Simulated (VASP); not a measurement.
## Zn2SeS: single point with PBE

Crystal: Zn2SeS.

```
Zn S Se
1.0
     3.84924    0.00000    0.00000
     0.00000    5.44365    0.00000
     0.00000    0.00000    7.93423
Zn S Se
4 2 2
Direct
  0.00000 0.00934 0.00484
  0.50000 0.50934 0.23774
  0.00000 0.98449 0.48626
  0.50000 0.48449 0.75631
  0.50000 0.25183 0.00224
  0.00000 0.75183 0.24034
  0.50000 0.25435 0.49175
  0.00000 0.75435 0.75083
```

* Program: VASP 6.6.1
* Task: single point
* Functional: PBE
* Potentials or basis: VASP PAW PBE potentials, release 64 (Zn, S, Se)
* Cutoff: 400 eV
* k mesh: 8 × 6 × 4
* Occupations: gaussian, width 0.03 eV
* Spin: no spin polarisation

```json
{"Pressure": "3.3 GPa", "Largest force": "0.008 eV/Å", "Band gap on the k mesh": "1.54 eV"}
```

Forces on the atoms (eV/Å):
```
Zn   0.000  0.002  0.008
Zn   0.000  0.002 -0.008
Zn   0.000 -0.003  0.002
Zn   0.000 -0.003 -0.002
S    0.000 -0.001  0.005
S    0.000 -0.001 -0.005
Se   0.000  0.002 -0.001
Se   0.000  0.002  0.001
```

Stress tensor (GPa, compression positive):
```
4.32 0.00 0.00
0.00 3.57 0.00
0.00 0.00 1.92
```

Levels at points of the mesh, in eV from the valence-band top:
```
           k point  band 34  band 35  band 36  band 37  band 38  band 39
(0.00, 0.00, 0.00)    -0.31    -0.20     0.00     1.54     2.75     3.49
(0.50, 0.00, 0.00)    -2.31    -1.26    -1.26     2.94     2.94     3.59
(0.00, 0.50, 0.00)    -1.01    -0.77    -0.77     2.85     2.85     3.82
(0.50, 0.50, 0.00)    -1.24    -1.06    -1.06     2.60     2.60     5.43
(0.00, 0.00, 0.50)    -0.99    -0.57    -0.04     3.30     3.30     3.61
(0.50, 0.00, 0.50)    -2.23    -2.02    -2.02     4.02     4.02     4.21
(0.00, 0.50, 0.50)    -1.21    -0.82    -0.82     3.51     3.51     3.84
(0.50, 0.50, 0.50)    -1.88    -1.54    -1.54     4.22     4.22     4.46
```

Run time: 5.8 min on 1 thread of AMD EPYC 9755 128-Core Processor, on a shared host, peak memory 0.35 GiB.

Caveat: the cell stands under pressure.
